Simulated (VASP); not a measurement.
# PtS2 in VASP: further runs, part 2 of 2

VASP 6.6.1.

## 4. Single point, PBE+D3(BJ) (layers slid over each other)

The input, INCAR:

```
SYSTEM = PtS2
PREC = Accurate
ENCUT = 520
EDIFF = 1E-6
ISMEAR = 0
SIGMA = 0.05
LREAL = .FALSE.
LASPH = .TRUE.
NELM = 60
ALGO = Normal
ISIF = 2
LWAVE = .FALSE.
LCHARG = .FALSE.
LDIPOL = .TRUE.
IDIPOL = 3
DIPOL = 0.5 0.5 0.392
GGA = PE
IVDW = 12
NBANDS = 31
```

The input, KPOINTS:

```
regular mesh
0
G
  9 9 1
  0 0 0
```

The input, POSCAR:

```
PtS2
1.0
    3.5415277692      0.0000000000      0.0000000000
   -1.7707638846      3.0670530163      0.0000000000
    0.0000000000      0.0000000000     22.4670602589
S Pt
4 2
Direct
    0.6666666667      0.3333333333      0.2002932270
    0.3333333333      0.6666666667      0.3108341745
    0.5000000000      1.3333333333      0.4728491403
    0.1666666667      1.6666666667      0.5833900879
    0.0000000000      0.0000000000      0.2555637007
   -0.1666666667      1.0000000000      0.5281196141
```

Potentials or basis: VASP PAW PBE potentials, release 64 (S, Pt).

Command:

```
$ cat potpaw_PBE.64/S/POTCAR potpaw_PBE.64/Pt/POTCAR > POTCAR
$ mpirun -np 1 vasp_std > vasp.out
```

OUTCAR:

```text
SYSTEM = PtS2
   PREC = Accurate
   ENCUT = 520
   EDIFF = 1E-6
   ISMEAR = 0
   LREAL = .FALSE.
   LASPH = .TRUE.
   NELM = 60
   ISIF = 2
   GGA = PE
   IVDW = 12
 IVDW          = 12

 ion  position               nearest neighbor table
   1  0.667  0.333  0.200-   5 2.39   5 2.39   5 2.39
   2  0.333  0.667  0.311-   5 2.39   5 2.39   5 2.39
   3  0.500  0.333  0.473-   6 2.39   6 2.39   6 2.39
   4  0.167  0.667  0.583-   6 2.39   6 2.39   6 2.39
   5  0.000  0.000  0.256-   1 2.39   1 2.39   1 2.39   2 2.39   2 2.39   2 2.39
   6  0.833  0.000  0.528-   3 2.39   4 2.39   3 2.39   4 2.39   3 2.39   4 2.39

  LATTYP: Found a hexagonal cell.
 ALAT       =     3.5415277692
 C/A-ratio  =     6.3438893390

  Lattice vectors:

 A1 = (   3.5415277692,   0.0000000000,   0.0000000000)
 A2 = (  -1.7707638846,   3.0670530163,   0.0000000000)
 A3 = (   0.0000000000,   0.0000000000,  22.4670602589)

Analysis of symmetry for initial positions (statically):
=====================================================================
 Subroutine PRICEL returns:
 Original cell was already a primitive cell.

 Routine SETGRP: Setting up the symmetry group for a
 hexagonal supercell.

 Subroutine GETGRP returns: Found  2 space group operations
 (whereof  1 operations were pure point group operations)
 out of a pool of 24 trial point group operations.

The static configuration has the point symmetry C_1 .
 The point group associated with its full space group is S_2 .

Analysis of symmetry for dynamics (positions and initial velocities):
=====================================================================
 Subroutine PRICEL returns:
 Original cell was already a primitive cell.

 Routine SETGRP: Setting up the symmetry group for a
 hexagonal supercell.

 Subroutine GETGRP returns: Found  2 space group operations
 (whereof  1 operations were pure point group operations)
 out of a pool of 24 trial point group operations.

The dynamic configuration has the point symmetry C_1 .
 The point group associated with its full space group is S_2 .

 Subroutine INISYM returns: Found  2 space group operations
 (whereof  1 operations are pure point group operations),
 and found     1 'primitive' translations

----------------------------------------------------------------------------------------

                                     Primitive cell

  volume of cell :     244.0384

  direct lattice vectors                    reciprocal lattice vectors
     3.541527769  0.000000000  0.000000000     0.282364015  0.163022940  0.000000000
    -1.770763885  3.067053016  0.000000000     0.000000000  0.326045880  0.000000000
     0.000000000  0.000000000 22.467060259     0.000000000  0.000000000  0.044509606

  length of vectors
     3.541527769  3.541527769 22.467060259     0.326045880  0.326045880  0.044509606

  position of ions in fractional coordinates (direct lattice)
     0.666666667  0.333333333  0.200293227
     0.333333333  0.666666667  0.310834175
     0.500000000  0.333333333  0.472849140
     0.166666667  0.666666667  0.583390088
     0.000000000  0.000000000  0.255563701
     0.833333333  0.000000000  0.528119614

  ion indices of the primitive-cell ions
   primitive index   ion index
                 1           1
                 2           2
                 3           3
                 4           4
                 5           5
[... 56 lines left out ...]
   number of dos      NEDOS =    301   number of ions     NIONS =      6
   total plane-waves  NPLWV = 131712
   dimension x,y,z NGX =    28 NGY =   28 NGZ =  168
   dimension x,y,z NGXF=    56 NGYF=   56 NGZF=  336
   ions per type =               4   2
   NGX,Y,Z   is equivalent  to a cutoff of  13.14, 13.14, 12.43 a.u.
   NGXF,Y,Z  is equivalent  to a cutoff of  26.29, 26.29, 24.86 a.u.
 SYSTEM =  PtS2
   PREC   = accura    normal or accurate (medium, high low for compatibility)
   ISTART =      0    job   : 0-new  1-cont  2-samecut
   ICHARG =      2    charge: 1-file 2-atom 10-const
   ISPIN  =      1    spin polarized calculation?
   LNONCOLLINEAR =      F non collinear calculations
   LSORBIT =      F    spin-orbit coupling
   LASPH  =      T    aspherical Exc in radial PAW
   ENCUT  =  520.0 eV  38.22 Ry    6.18 a.u.   6.58  6.58 41.77*2*pi/ulx,y,z
   NELM   =     60;   NELMIN=  2; NELMDL= -5     # of ELM steps
   EDIFF  = 0.1E-05   stopping-criterion for ELM
   LREAL  =      F    real-space projection
   EDIFFG = 0.1E-04   stopping-criterion for IOM
   NSW    =      0    number of steps for IOM
   IBRION =     -1    ionic relax: 0-MD 1-quasi-New 2-CG
   NFREE  =      0    steps in history (QN), initial steepest desc. (CG)
   ISIF   =      2    stress and relaxation
   ISYM   =      2    0-nonsym 1-usesym 2-fastsym
   POTIM  = 0.5000    time-step for ionic-motion
   TEBEG  =    0.0;   TEEND  =   0.0 temperature during run
   PSTRESS=    0.0 pullay stress
   NELECT =      44.0000    total number of electrons
   NUPDOWN=      -1.0000    fix difference up-down
   EMIN   =  10.00;   EMAX   =-10.00  energy-range for DOS
   EFERMI =   0.00;   METHOD = LEGACY
   ISMEAR =     0;   SIGMA  =   0.05  broadening in eV -4-tet -1-fermi 0-gaus
   EFERMI_NEDOS =   21; number of points for ismear=-14 and -15
   IALGO  =     38    algorithm
   IMIX   =      4    mixing-type and parameters
     AMIX     =   0.40;   BMIX     =  1.00
     AMIX_MAG =   1.60;   BMIX_MAG =  1.00
  volume/ion in A,a.u.               =      40.67       274.48
  Fermi-wavevector in a.u.,A,eV,Ry     =   0.924854  1.747720 11.637800  0.855354
  Thomas-Fermi vector in A             =   2.050645
   LORBIT       =      0    0 simple, 1 ext, 2 COOP (PROOUT), +10 PAW based schemes
   GGA     = PE    functional components
   LHFCALC =     F    Hartree Fock is set to
   AEXX    =    0.0000 exact exchange contribution
   IVDW    =    12    specifies the selected vdW correction
   LEPSILON=     F    determine dielectric tensor
   LRPA    =     F    only Hartree local field effects (RPA)
 non-spin polarized calculation
 Gauss-broadening in eV      SIGMA  =   0.05
  energy-cutoff  :      520.00
  volume of cell :      244.04
 maximum number of plane-waves:      6671
   NGX = 13   NGY = 13   NGZ = 83

 dipolmoment           0.000000      0.000000      0.000001 electrons x Angstroem

 number of electron      44.0000000 magnetization

 dipolmoment           0.000000      0.000000     -0.000007 electrons x Angstroem

 Free energy of the ion-electron system (eV)
  ---------------------------------------------------
  ext. energy  EPLUGINS =         0.00000000
  ---------------------------------------------------
  free energy    TOTEN  =       -30.90720250 eV

  energy without entropy =      -30.90720250  energy(sigma->0) =      -30.90720250

 E-fermi :  -0.4211     XC(G=0):  -5.4820

 val. band max:       -0.6741178219   @ k =   0.1111   0.1111   0.0000
 cond. band min:       0.8646731546   @ k =   0.2222  -0.0000   0.0000
 fundamental gap:      1.5387909765
 Fermi energy:        -0.4211472874

 k-point     1 :       0.0000    0.0000    0.0000
  band No.  band energies     occupation
      1     -14.9009      2.00000
      2     -14.8745      2.00000
      3     -12.7201      2.00000
      4     -12.6553      2.00000
      5      -6.3900      2.00000
      6      -6.3898      2.00000
[... 805 lines left out ...]
     30       6.9460      0.00000
     31       7.3683      0.00000

 [... further k-points ...]

------------------------ aborting loop because EDIFF is reached ----------------------------------------

 vacuum level on the upper side and lower side of the slab       (xc-potential included)        -0.204        -0.203

 Edisp (eV)   -1.86010

 E8    (eV) :    -0.7715

  FORCE on cell =-STRESS in cart. coord.  units (eV):
  Direction    XX          YY          ZZ          XY          YZ          ZX
  --------------------------------------------------------------------------------------
  -------------------------------------------------------------------------------------
  Total      -0.48012    -0.48255    -0.86751    -0.02290    -0.02347     0.03469
  in kB      -3.15210    -3.16804    -5.69543    -0.15036    -0.15406     0.22775
  external pressure =       -4.01 kB  Pullay stress =        0.00 kB

 VOLUME and BASIS-vectors are now :
 -----------------------------------------------------------------------------
  energy-cutoff  :      520.00
  volume of cell :      244.04
      direct lattice vectors                 reciprocal lattice vectors
     3.541527769  0.000000000  0.000000000     0.282364015  0.163022940  0.000000000
    -1.770763885  3.067053016  0.000000000     0.000000000  0.326045880  0.000000000
     0.000000000  0.000000000 22.467060259     0.000000000  0.000000000  0.044509606

 POSITION                                       TOTAL-FORCE (eV/Angst)
 -----------------------------------------------------------------------------------
      1.77076      1.02235      4.50000        -0.005463      0.002213      0.040687
     -0.00000      2.04470      6.98353        -0.012137      0.004605      0.017581
      1.18051      1.02235     10.62353         0.012137     -0.004605     -0.017581
     -0.59025      2.04470     13.10706         0.005463     -0.002213     -0.040687
      0.00000      0.00000      5.74177         0.009311     -0.001984      0.065805
      2.95127      0.00000     11.86530        -0.009311      0.001984     -0.065805
 -----------------------------------------------------------------------------------
    total drift:                               -0.000005      0.000001     -0.000216

  FREE ENERGIE OF THE ION-ELECTRON SYSTEM (eV)
  ---------------------------------------------------
  free  energy   TOTEN  =       -32.7672994786 eV

  energy  without entropy=      -32.7672994786  energy(sigma->0) =      -32.76729948

 vacuum level on the upper side and lower side of the slab         5.294         5.295
```

It took 3.9 min on 1 thread of Intel Xeon 6975P-C (Granite Rapids), shared host; peak memory 0.52 GiB.

What came out:

* Free energy: -32.7673 eV
* Largest force: 0.066 eV/Å
* Band gap on the k mesh: 1.54 eV (least direct gap 1.63 eV)
* Dispersion energy per atom: -0.310 eV

Forces in eV/Å, atoms in the order of the input:
```
S   -0.005  0.002  0.041
S   -0.012  0.005  0.018
S    0.012 -0.005 -0.018
S    0.005 -0.002 -0.041
Pt   0.009 -0.002  0.066
Pt  -0.009  0.002 -0.066
```

Caveat: the cell differs from its parent crystal (layers slid over each other); spin-orbit coupling is left out, which moves the levels of the heavy elements.

## 5. Overview

```csv
cell,gap on the mesh (eV),largest force (eV/Å)
"as given, atomic positions A",1.52,0.06
"as given, atomic positions B",1.48,0.04
"as given, atomic positions C",1.54,0.07
```

Alike in all rows: task single point; level PBE+D3(BJ); potentials or basis VASP PAW PBE potentials, release 64 (S, Pt); no spin polarisation; k mesh 9 × 9 × 1; cutoff (eV) 520; smearing gaussian 0.05 eV.

Caveats: spin-orbit coupling is left out, which moves the levels of the heavy elements.

Absolute energies hang on the potentials; compare differences alone.
